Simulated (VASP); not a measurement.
Wanted: the native input for a VASP 6.6.1 run.

- Task: single point
- Functional: PBEsol
- Potentials or basis: VASP PAW PBE potentials, release 64 (Co, Si)
- Cutoff: 520 eV
- k mesh: 16 × 16 × 16
- Occupations: gaussian, width 0.15 eV
- Spin: no spin polarisation
- Dipole correction: no
- Further INCAR settings: ALGO = Normal; EDIFF = 1e-07; NBANDS = 16

The structure of CoSi2 lies in POSCAR:

```
CoSi2
1.0
    0.0000000000      2.7160196864      2.7160196864
    2.6562539720      0.0597657144      2.6562539720
    2.6562539720      2.6562539720      0.0597657144
Co Si
1 2
Direct
    0.0000000000      0.0000000000      0.0000000000
    0.2500000000      0.2500000000      0.2500000000
    0.7500000000      0.7500000000      0.7500000000
```

This cell differs from its parent crystal: strain +0.0450 x Voigt [0, 0, 0, 1, 0, 0].

The input as run:

INCAR

```
PREC = Accurate
ENCUT = 520
EDIFF = 1E-7
ISMEAR = 0
SIGMA = 0.15
LREAL = F
LASPH = T
NELM = 60
ALGO = Normal
ISIF = 2
LWAVE = F
LCHARG = T
GGA = PS
LELF = T
LVHAR = T
NBANDS = 16
```

KPOINTS

```
Automatic mesh
0
Gamma
  16 16 16
```

Potentials or basis: VASP PAW PBE potentials, release 64 (Co, Si).

The run is started by

```bash
$ cat potpaw_PBE.64/Co/POTCAR potpaw_PBE.64/Si/POTCAR > POTCAR
$ mpirun -np 1 vasp_std > vasp.out
```

Results of the run:

| Quantity | Value |
| --- | --- |
| Pressure | 0.5 GPa |
| Largest force | 0.432 eV/Å |
| Band gap on the k mesh | zero (an odd number of electrons rules out a gap without spin polarisation) |

Caveat: the cell differs from its parent crystal (strain +0.0450 x Voigt [0, 0, 0, 1, 0, 0]); the PAW data sets were made with another functional, which shifts forces and pressure a little; an odd number of electrons without spin polarisation forces a metal; a magnetic or distorted state may lie lower.

It took 3 min on 1 thread of Intel(R) Xeon(R) 6975P-C (Granite Rapids), with other jobs on the host, peak memory 0.46 GiB.
